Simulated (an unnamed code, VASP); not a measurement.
**Two plane-wave programs on SiO2**

```
Si O
1.0
    -2.83790    2.83790    5.66021
     2.83790   -2.83790    5.66021
     2.83790    2.83790   -5.66021
Si O
4 8
Direct
  0.87500 0.26362 0.88862
  0.01362 0.62500 0.88862
  0.73638 0.12500 0.11138
  0.37500 0.98638 0.11138
  0.63373 0.13373 0.50000
  0.46788 0.96788 0.93575
  0.03212 0.53212 0.06425
  0.11627 0.11627 0.00000
  0.88373 0.88373 0.00000
  0.86627 0.36627 0.50000
  0.28212 0.71788 0.00000
  0.71788 0.28212 0.00000
```

Alike in both runs: functional r2SCAN; k mesh 7 × 7 × 7; occupations fermi-dirac, width 0.05 eV; no spin polarisation.

|  | VASP | unnamed code |
| --- | --- | --- |
| version | VASP 6.6.1 | unnamed code |
| potentials or method | VASP PAW PBE potentials, release 64 (Si, O) | unnamed-code PAW |
| plane-wave cutoff (eV) | 520 | 500 |
| valence electrons in the cell | 64 | 64 |
| task | single point | band structure |

The unnamed code gave:

- gap on the k mesh at the Fermi level (eV): 5.46
- least direct gap on the mesh (eV): 5.46
- pressure (GPa): -4.4
- traceless stress, the component that is largest in VASP (GPa): -0.73
- rms of the force components (eV/Å): 0.150

Estimate VASP's values.

gap on the k mesh at the Fermi level (eV): 5.46; least direct gap on the mesh (eV): 5.46; pressure (GPa): -4.2; traceless stress, the component that is largest in VASP (GPa): -0.52; rms of the force components (eV/Å): 0.146.

VASP's potentials were made for PBE, not for r2SCAN. Atom by atom the forces differ by 0.004 eV/Å (rms over components). With one functional, cell and mesh, what is left measures potentials, basis and numerics.

Time and hardware:

|  | VASP | unnamed code |
| --- | --- | --- |
| wall time | not given | 53 s |
| run on | 1 core | 4 threads |
| processor | Intel Xeon Platinum 8488C (Sapphire Rapids) | Arm Neoverse V2 |
| launch command | `mpirun -np 1 vasp_std > vasp.out` | `dft run input.yaml --threads 4 --pin off --max-ram 11264MiB --backend cpu --events-out ev --progress --plain --runs-dir out` |

Each run was timed once on a shared host, so it is rough. A run may also have computed things that aren't shown. The unnamed code was a development build.
